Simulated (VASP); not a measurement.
The system is Y.

```
CELL_PARAMETERS angstrom
3.44914 0.00000 0.00000
-1.72457 2.98705 0.00000
0.00000 0.00000 3.23522
ATOMIC_POSITIONS crystal
Y 0.00000 0.00000 0.00000
```

The cell was generated, and may not be a known phase.

| Item | Value |
| --- | --- |
| Program | VASP 6.6.1 |
| Task | relaxation of cell and atoms |
| Functional | PBE |
| Potentials or basis | VASP PAW PBE potentials, release 64 (Y_sv) |
| Cutoff | 600 eV |
| k mesh | 18 × 18 × 18 |
| Occupations | gaussian, width 0.1 eV |
| Spin | no spin polarisation |

At the start: pressure 0.1 GPa; volume 33.33 Å³/atom.

Q: Where does the relaxation end?

A: Over 5 steps the energy falls by 5.0 meV/atom and the volume is 33.70 Å³/atom (+1.1 %); space group P6/mmm (No. 191, to 0.1 Å) before and after.

Step by step:
```
step  energy change (eV)  largest force (eV/Å)  pressure (GPa)  volume (Å³)
   1              0.0000                0.0000            0.05        33.33
   2             -0.0037                0.0000            0.14        33.38
   3             -0.0046                0.0000            0.30        33.43
   4             -0.0048                0.0000            0.23        33.42
   5             -0.0050                0.0000           -0.01        33.70
```

Final structure:
```xyz
1
Lattice="3.4174 0.0000 0.0000 -1.7087 2.9596 0.0000 0.0000 0.0000 3.3315" Properties=species:S:1:pos:R:3 pbc="T T T"
Y    -1.7087    2.9596    3.3315
```

Time and hardware: the PBE cell relaxation behind this took 3.7 min on one MPI rank of Intel Xeon 6975P-C (Granite Rapids). Command: `mpirun -np 1 vasp_std > vasp.out`. The host was shared, so the time is rough.
